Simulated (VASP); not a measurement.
# NbSe2I (P3m1) in VASP: a series of runs

The runs below take NbSe2I through single point, relaxation of cell and atoms, with PBE.

Program: VASP 6.6.1. These are calculated values, not measurements. Logs are shortened: lines on timing, memory, paths and dates and some standing lists are left out, and cuts for length are marked.

## (1) The cell of the first run

The structure is trigonal, space group P3m1 (No. 156). The conventional cell has a = 3.450 Å, b = 3.450 Å, c = 10.108 Å, α = 90.00°, β = 90.00°, γ = 120.00°. Nb (site symmetry 3m) has 6 Se at 2.61 Å and 6 Nb at 3.45 Å within 3.5 Å. Se (site symmetry 3m) has 3 Nb at 2.61 Å and 6 Se at 3.45 Å and 1 I at 3.59 Å within 3.6 Å. Se (site symmetry 3m) has 3 Nb at 2.61 Å and 6 Se at 3.45 Å within 3.5 Å. I (site symmetry 3m) has 6 I at 3.45 Å and 4 Se at 3.59 to 3.73 Å within 4.5 Å.

The cell was generated, and may not be a known phase.

## (2) Single point, PBE

INCAR reads:

```
  PREC = Accurate
  ENCUT = 500
  EDIFF = 1E-6
  ISMEAR = 0
  SIGMA = 0.1
  LREAL = F
  LASPH = T
  NELM = 120
  ALGO = Normal
  ISIF = 2
  LWAVE = F
  LCHARG = T
  GGA = PE
  LELF = T
  LVHAR = T
  NBANDS = 24
  GGA_COMPAT = F
```

KPOINTS reads:

```
Automatic mesh
0
Gamma
  6 6 2
```

POSCAR reads:

```
NbSe2I
1.0
    3.4502028180      0.0000000000      0.0000000000
   -1.7251014090      2.9879632886      0.0000000000
    0.0000000000      0.0000000000     10.1078783263
Nb Se I
1 2 1
Direct
    0.0000000000      0.0000000000      0.9729025400
    0.3333333333      0.6666666667      0.8064184948
    0.6666666667      0.3333333333      0.1393715130
    0.3333333333      0.6666666667      0.4513074222
```

Potentials or basis: VASP PAW PBE potentials, release 64 (Nb_sv, Se, I).

Started as:

```console
cat potpaw_PBE.64/Nb_sv/POTCAR potpaw_PBE.64/Se/POTCAR potpaw_PBE.64/I/POTCAR > POTCAR
mpirun -np 1 vasp_std > vasp.out
```

OUTCAR:

```text
PREC = Accurate
   ENCUT = 500
   EDIFF = 1E-6
   ISMEAR = 0
   LREAL = F
   LASPH = T
   NELM = 120
   ISIF = 2
   GGA = PE

 ion  position               nearest neighbor table
   1  0.000  0.000  0.973-   3 2.61   3 2.61   3 2.61   2 2.61   2 2.61   2 2.61
   2  0.333  0.667  0.806-   1 2.61   1 2.61   1 2.61
   3  0.667  0.333  0.139-   1 2.61   1 2.61   1 2.61
   4  0.333  0.667  0.451-

  LATTYP: Found a hexagonal cell.
 ALAT       =     3.4502028180
 C/A-ratio  =     2.9296475771

  Lattice vectors:

 A1 = (   3.4502028180,   0.0000000000,   0.0000000000)
 A2 = (  -1.7251014090,   2.9879632886,   0.0000000000)
 A3 = (   0.0000000000,   0.0000000000,  10.1078783263)

Analysis of symmetry for initial positions (statically):
=====================================================================
 Subroutine PRICEL returns:
 Original cell was already a primitive cell.

 Routine SETGRP: Setting up the symmetry group for a
 hexagonal supercell.

 Subroutine GETGRP returns: Found  6 space group operations
 (whereof  6 operations were pure point group operations)
 out of a pool of 24 trial point group operations.

The static configuration has the point symmetry C_3v.

Analysis of symmetry for dynamics (positions and initial velocities):
=====================================================================
 Subroutine PRICEL returns:
 Original cell was already a primitive cell.

 Routine SETGRP: Setting up the symmetry group for a
 hexagonal supercell.

 Subroutine GETGRP returns: Found  6 space group operations
 (whereof  6 operations were pure point group operations)
 out of a pool of 24 trial point group operations.

The dynamic configuration has the point symmetry C_3v.

 Subroutine INISYM returns: Found  6 space group operations
 (whereof  6 operations are pure point group operations),
 and found     1 'primitive' translations

----------------------------------------------------------------------------------------

                                     Primitive cell

  volume of cell :     104.2029

  direct lattice vectors                    reciprocal lattice vectors
     3.450202818  0.000000000  0.000000000     0.289838034  0.167338067  0.000000000
    -1.725101409  2.987963289  0.000000000     0.000000000  0.334676133  0.000000000
     0.000000000  0.000000000 10.107878326     0.000000000  0.000000000  0.098932730

  length of vectors
     3.450202818  3.450202818 10.107878326     0.334676133  0.334676133  0.098932730

  position of ions in fractional coordinates (direct lattice)
     0.000000000  0.000000000  0.972902540
     0.333333333  0.666666667  0.806418495
     0.666666667  0.333333333  0.139371513
     0.333333333  0.666666667  0.451307422

  ion indices of the primitive-cell ions
   primitive index   ion index
                 1           1
                 2           2
                 3           3
                 4           4

----------------------------------------------------------------------------------------

 KPOINTS: Automatic mesh

Automatic generation of k-mesh.
 Grid dimensions read from file:
 generate k-points for:    6    6    2

 Generating k-lattice:

  Cartesian coordinates                     Fractional coordinates (reciprocal lattice)
     0.048306339  0.027889678  0.000000000     0.166666667  0.000000000  0.000000000
     0.000000000  0.055779356  0.000000000     0.000000000  0.166666667  0.000000000
     0.000000000  0.000000000  0.049466365     0.000000000  0.000000000  0.500000000

  Length of vectors
     0.055779356  0.055779356  0.049466365

  Shift w.r.t. Gamma in fractional coordinates (k-lattice)
     0.000000000  0.000000000  0.000000000

 Subroutine IBZKPT returns following result:
 ===========================================

 Found     14 irreducible k-points:

 Following reciprocal coordinates:
            Coordinates               Weight
  0.000000  0.000000  0.000000      1.000000
  0.166667 -0.000000  0.000000      6.000000
  0.333333 -0.000000  0.000000      6.000000
  0.500000 -0.000000  0.000000      3.000000
  0.166667  0.166667  0.000000      6.000000
  0.333333  0.166667  0.000000     12.000000
  0.333333  0.333333  0.000000      2.000000
  0.000000  0.000000  0.500000      1.000000
  0.166667 -0.000000  0.500000      6.000000
  0.333333 -0.000000  0.500000      6.000000
  0.500000 -0.000000  0.500000      3.000000
  0.166667  0.166667  0.500000      6.000000
  0.333333  0.166667  0.500000     12.000000
  0.333333  0.333333  0.500000      2.000000
   k-points           NKPTS =     14   k-points in BZ     NKDIM =     14   number of bands    NBANDS=     24
   number of dos      NEDOS =    301   number of ions     NIONS =      4
   total plane-waves  NPLWV =  62720
   dimension x,y,z NGX =    28 NGY =   28 NGZ =   80
   dimension x,y,z NGXF=    56 NGYF=   56 NGZF=  160
   ions per type =               1   2   1
   NGX,Y,Z   is equivalent  to a cutoff of  13.49, 13.49, 13.16 a.u.
   NGXF,Y,Z  is equivalent  to a cutoff of  26.98, 26.98, 26.32 a.u.
 SYSTEM =  unknown system
   PREC   = accura    normal or accurate (medium, high low for compatibility)
   ISTART =      0    job   : 0-new  1-cont  2-samecut
   ICHARG =      2    charge: 1-file 2-atom 10-const
   ISPIN  =      1    spin polarized calculation?
   LNONCOLLINEAR =      F non collinear calculations
   LSORBIT =      F    spin-orbit coupling
   LASPH  =      T    aspherical Exc in radial PAW
   ENCUT  =  500.0 eV  36.75 Ry    6.06 a.u.   6.29  6.29 18.43*2*pi/ulx,y,z
   NELM   =    120;   NELMIN=  2; NELMDL= -5     # of ELM steps
   EDIFF  = 0.1E-05   stopping-criterion for ELM
   LREAL  =      F    real-space projection
   EDIFFG = 0.1E-04   stopping-criterion for IOM
   NSW    =      0    number of steps for IOM
   IBRION =     -1    ionic relax: 0-MD 1-quasi-New 2-CG
   NFREE  =      0    steps in history (QN), initial steepest desc. (CG)
   ISIF   =      2    stress and relaxation
   ISYM   =      2    0-nonsym 1-usesym 2-fastsym
   POTIM  = 0.5000    time-step for ionic-motion
   TEBEG  =    0.0;   TEEND  =   0.0 temperature during run
   PSTRESS=    0.0 pullay stress
   NELECT =      32.0000    total number of electrons
   NUPDOWN=      -1.0000    fix difference up-down
   EMIN   =  10.00;   EMAX   =-10.00  energy-range for DOS
   EFERMI =   0.00;   METHOD = LEGACY
   ISMEAR =     0;   SIGMA  =   0.10  broadening in eV -4-tet -1-fermi 0-gaus
   EFERMI_NEDOS =   21; number of points for ismear=-14 and -15
   IALGO  =     38    algorithm
   IMIX   =      4    mixing-type and parameters
     AMIX     =   0.40;   BMIX     =  1.00
     AMIX_MAG =   1.60;   BMIX_MAG =  1.00
  volume/ion in A,a.u.               =      26.05       175.80
  Fermi-wavevector in a.u.,A,eV,Ry     =   1.104498  2.087198 16.597957  1.219915
  Thomas-Fermi vector in A             =   2.240971
   LORBIT       =      0    0 simple, 1 ext, 2 COOP (PROOUT), +10 PAW based schemes
   GGA     = PE    functional components
   LHFCALC =     F    Hartree Fock is set to
   AEXX    =    0.0000 exact exchange contribution
   IVDW    =     0    specifies the selected vdW correction
   LEPSILON=     F    determine dielectric tensor
   LRPA    =     F    only Hartree local field effects (RPA)
 non-spin polarized calculation
 Gauss-broadening in eV      SIGMA  =   0.10
  energy-cutoff  :      500.00
  volume of cell :      104.20
 maximum number of plane-waves:      2677
 NGX is ok and might be reduce to    28
   NGX = 13   NGY = 13   NGZ = 37

 number of electron      32.0000001 magnetization

 Free energy of the ion-electron system (eV)
  ---------------------------------------------------
  ext. energy  EPLUGINS =         0.00000000
  ---------------------------------------------------
  free energy    TOTEN  =       -20.90509620 eV

  energy without entropy =      -20.89335782  energy(sigma->0) =      -20.89922701

 E-fermi :   5.2500     XC(G=0):  -9.6541

 val. band max:        5.2133000063   @ k =   0.0000   0.0000   0.0000
 cond. band min:       5.2647037609   @ k =   0.0000   0.0000   0.5000
 fundamental gap:      0.0514037546
 Fermi energy:         5.2500116764

 k-point     1 :       0.0000    0.0000    0.0000
  band No.  band energies     occupation
      1     -50.4213      2.00000
      2     -26.4587      2.00000
      3     -26.4027      2.00000
      4     -26.4027      2.00000
      5      -9.0509      2.00000
      6      -8.1816      2.00000
[... 16 lines left out ...]
     23      10.9494      0.00000
     24      13.5443      0.00000

 k-point     2 :       0.1667   -0.0000    0.0000
  band No.  band energies     occupation
      1     -50.4156      2.00000
      2     -26.4693      2.00000
      3     -26.4437      2.00000
      4     -26.4177      2.00000
      5      -8.7243      2.00000
      6      -8.0489      2.00000
[... 16 lines left out ...]
     23      12.4142      0.00000
     24      13.3426      0.00000

 k-point     3 :       0.3333   -0.0000    0.0000
  band No.  band energies     occupation
      1     -50.4044      2.00000
      2     -26.5996      2.00000
      3     -26.4475      2.00000
      4     -26.4139      2.00000
      5      -8.0172      2.00000
      6      -7.7233      2.00000
[... 16 lines left out ...]
     23      11.6433      0.00000
     24      12.1088      0.00000
[... 244 lines left out ...]
 k-point    13 :       0.3333    0.1667    0.5000
  band No.  band energies     occupation
      1     -50.3987      2.00000
      2     -26.6299      2.00000
      3     -26.4969      2.00000
      4     -26.3990      2.00000
      5      -7.6850      2.00000
      6      -7.4481      2.00000
[... 16 lines left out ...]
     23      11.5853      0.00000
     24      12.4611      0.00000

 k-point    14 :       0.3333    0.3333    0.5000
  band No.  band energies     occupation
      1     -50.3959      2.00000
      2     -26.5835      2.00000
      3     -26.5835      2.00000
      4     -26.3917      2.00000
      5      -7.4134      2.00000
      6      -7.4042      2.00000
[... 16 lines left out ...]
     23      12.6527      0.00000
     24      12.8140      0.00000

------------------------ aborting loop because EDIFF is reached ----------------------------------------

  FORCE on cell =-STRESS in cart. coord.  units (eV):
  Direction    XX          YY          ZZ          XY          YZ          ZX
  --------------------------------------------------------------------------------------
  -------------------------------------------------------------------------------------
  Total        0.8516808      0.8516808      1.3957257     -0.0000000      0.0000000      0.0000000
  in kB       13.0950623     13.0950623     21.4600517     -0.0000000      0.0000000      0.0000000
  external PRESSURE =      15.8833921 kB  Pullay stress =       0.0000000 kB

 VOLUME and BASIS-vectors are now :
 -----------------------------------------------------------------------------
  energy-cutoff  :      500.00
  volume of cell :      104.20
      direct lattice vectors                 reciprocal lattice vectors
     3.450202818  0.000000000  0.000000000     0.289838034  0.167338067  0.000000000
    -1.725101409  2.987963289  0.000000000     0.000000000  0.334676133  0.000000000
     0.000000000  0.000000000 10.107878326     0.000000000  0.000000000  0.098932730

 POSITION                                       TOTAL-FORCE (eV/Angst)
 -----------------------------------------------------------------------------------
      0.00000      0.00000      9.83398         0.000000     -0.000000      0.015792
     -0.00000      1.99198      8.15118         0.000000      0.000000      0.071984
      1.72510      0.99599      1.40875         0.000000      0.000000     -0.050321
     -0.00000      1.99198      4.56176        -0.000000     -0.000000     -0.037454
 -----------------------------------------------------------------------------------
    total drift:                                0.000000     -0.000000      0.000515

  FREE ENERGIE OF THE ION-ELECTRON SYSTEM (eV)
  ---------------------------------------------------
  free  energy   TOTEN  =       -20.9050962041 eV

  energy  without entropy=      -20.8933578182  energy(sigma->0) =      -20.89922701
```

Run time: 48 s. Hardware: 1 thread of Intel Xeon (Emerald Rapids), shared host; peak memory 0.25 GiB.

What came out:

| Quantity | Value |
| --- | --- |
| Free energy | -20.9051 eV |
| Pressure | 1.6 GPa |
| Largest force | 0.072 eV/Å |
| Band gap on the k mesh | zero (bands 16 and 17 overlap by 0.26 eV) |

Forces in eV/Å, atoms in the order of the input:
```
Nb   0.000  0.000  0.016
Se   0.000  0.000  0.072
Se   0.000  0.000 -0.050
I    0.000  0.000 -0.037
```

Levels at points of the mesh, in eV from the Fermi level:
| k point | band 13 | band 14 | band 15 | band 16 | band 17 | band 18 | band 19 | band 20 |
| --- | --- | --- | --- | --- | --- | --- | --- | --- |
| (0.00, 0.00, 0.00) | -0.04 | 0.01 | 0.01 | 0.12 | 0.12 | 1.42 | 1.42 | 3.63 |
| (0.50, 0.00, 0.00) | -2.36 | -1.68 | -1.26 | -0.69 | -0.10 | 1.77 | 2.37 | 3.78 |
| (0.00, 0.00, 0.50) | 0.01 | 0.01 | 0.11 | 0.11 | 0.42 | 1.44 | 1.44 | 3.61 |
| (0.50, 0.00, 0.50) | -2.76 | -1.24 | -1.17 | -0.85 | -0.14 | 1.77 | 2.34 | 3.82 |

Caveat: spin-orbit coupling is left out, which moves the levels of the heavy elements; this functional lacks dispersion, which binds layers or chains, so the pressure and a relaxed spacing across them are unreliable.

(Continued in part 2 of 2.)

The gap in the log of VASP goes by the Fermi energy; the results here count the filled bands.